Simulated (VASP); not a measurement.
Input of a VASP 6.6.1 run:

File INCAR:

```
PREC = Accurate
ENCUT = 600
EDIFF = 1E-7
ISMEAR = 0
SIGMA = 0.1
LREAL = F
LASPH = T
NELM = 100
ALGO = Fast
ISIF = 3
LWAVE = F
LCHARG = F
GGA = PE
IBRION = 2
NSW = 100
EDIFFG = -0.01
```

File KPOINTS:

```
Automatic mesh
0
Gamma
  28 28 28
```

The input POSCAR:

```
Co
1.0
   -1.3817566201      1.3817566201      1.3817566201
    1.3817566201     -1.3817566201      1.3817566201
    1.3817566201      1.3817566201     -1.3817566201
Co
1
Direct
    0.0000000000      0.0000000000      0.0000000000
```

Potentials or basis: VASP PAW PBE potentials, release 64 (Co).

Command:

```bash
$ cat potpaw_PBE.64/Co/POTCAR > POTCAR
$ mpirun -np 1 vasp_std > vasp.out
```

Estimate the band gap on the k mesh.

zero (an odd number of electrons rules out a gap without spin polarisation).

Predict the space group after relaxing (to 0.1 Å).

Im-3m (No. 229).

Predict the relaxed volume.

10.50 Å³/atom.

Estimate the relaxed cell.

a = 2.389 Å, b = 2.389 Å, c = 2.389 Å, α = 109.47°, β = 109.47°, γ = 109.47°.

Final structure:
```
CELL_PARAMETERS angstrom
-1.37931 1.37931 1.37931
1.37931 -1.37931 1.37931
1.37931 1.37931 -1.37931
ATOMIC_POSITIONS crystal
Co 0.00000 0.00000 0.00000
```

Caveat: the run has no spin polarisation. Spin polarisation is off, so any magnetic state and its effect on volume and gap are missing.

Timing: the PBE cell relaxation behind this needed 2.7 min of wall time on one MPI rank of Intel Xeon 8259CL. The host was shared with other jobs, which can slow a run.
